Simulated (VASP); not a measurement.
A run of VASP 6.6.1:

File INCAR:

```
PREC     = Accurate       # precision mode
ENCUT    = 520            # plane-wave cutoff, eV
EDIFF    = 1E-6           # SCF threshold, eV
ISMEAR   = -1             # smearing method
SIGMA    = 0.01           # smearing width, eV
LREAL    = Auto         
LASPH    = T              # aspherical terms in the spheres
NELM     = 120            # most SCF steps
ALGO     = Normal         # electronic algorithm
ISIF     = 2              # what is computed and relaxed
LWAVE    = F              # write WAVECAR
LCHARG   = T              # write CHGCAR
GGA      = CA             # functional
LELF     = T              # ELF
LVHAR    = T            
NBANDS   = 84             # bands
GGA_COMPAT= F            
ISYM     = -1
```

File KPOINTS:

```
explicit points
1
Reciprocal
  0.25000000   0.25000000   0.25000000 1
```

POSCAR

```
Al15N15O
1.0
    6.2595139128      0.0000000578      0.0000000000
   -3.1297570064      5.4208980350      0.0000000000
    0.0000000000      0.0000000000     10.0348065929
Al O N
15 1 15
Direct
    0.3278132194      0.1711629266      0.2515751102
    0.3275126654      0.1712930183      0.7507968276
    0.1631916080      0.3355255473      0.9993389385
    0.3451915759      0.6812959576      0.2445993481
    0.1808956053      0.8504440846      0.5022411609
    0.3289555556      0.6571337872      0.7496087552
    0.1672972617      0.8359597410      1.0006126084
    0.8174578817      0.1537854195      0.2443457391
    0.6486094752      0.3179076578      0.5020462027
    0.8415588170      0.1696675715      0.7497291673
    0.6627950246      0.3316195931      1.0005985118
    0.8350267955      0.6641688886      0.2468237615
    0.6881918699      0.8109564484      0.5163661546
    0.8386167625      0.6600798360      0.7527788571
    0.6672585191      0.8314187830      0.9945406437
    0.3285927911      0.1704040375      0.4355658627
    0.1609801363      0.3377014221      0.1984551926
    0.3299938578      0.1687113272      0.9429895543
    0.1663786148      0.3323179332      0.6969153462
    0.4276494208      0.7983120256      0.4246783061
    0.1681208336      0.8378597814      0.1905590574
    0.3311037849      0.6704534329      0.9423433885
    0.1723637321      0.8349302460      0.6886756817
    0.6998902708      0.0706633593      0.4240645423
    0.6611002327      0.3311597255      0.1905218844
    0.8280875973      0.1675511978      0.9424210024
    0.6637845278      0.3260391571      0.6885641138
    0.8462730915      0.6526256504      0.4393219663
    0.6724041173      0.8265867785      0.1821452658
    0.8340644521      0.6646541556      0.9400924044
    0.6719892784      0.8264193534      0.6983938802
```

Potentials or basis: VASP PAW LDA potentials, release 64 (Al, O, N).

Run with:

```bash
$ cat potpaw_LDA.64/Al/POTCAR potpaw_LDA.64/O/POTCAR potpaw_LDA.64/N/POTCAR > POTCAR
$ mpirun -np 1 vasp_std > vasp.out
```

Hardware: 1 thread of Intel(R) Xeon(R) Platinum 8488C (Sapphire Rapids), with other jobs on the host.

**Question.** Estimate the wall time of this run.

**Answer.** It took 76 s on 1 thread of Intel(R) Xeon(R) Platinum 8488C (Sapphire Rapids), with other jobs on the host, peak memory 0.33 GiB. Counts: scf iterations 16, k points 1.
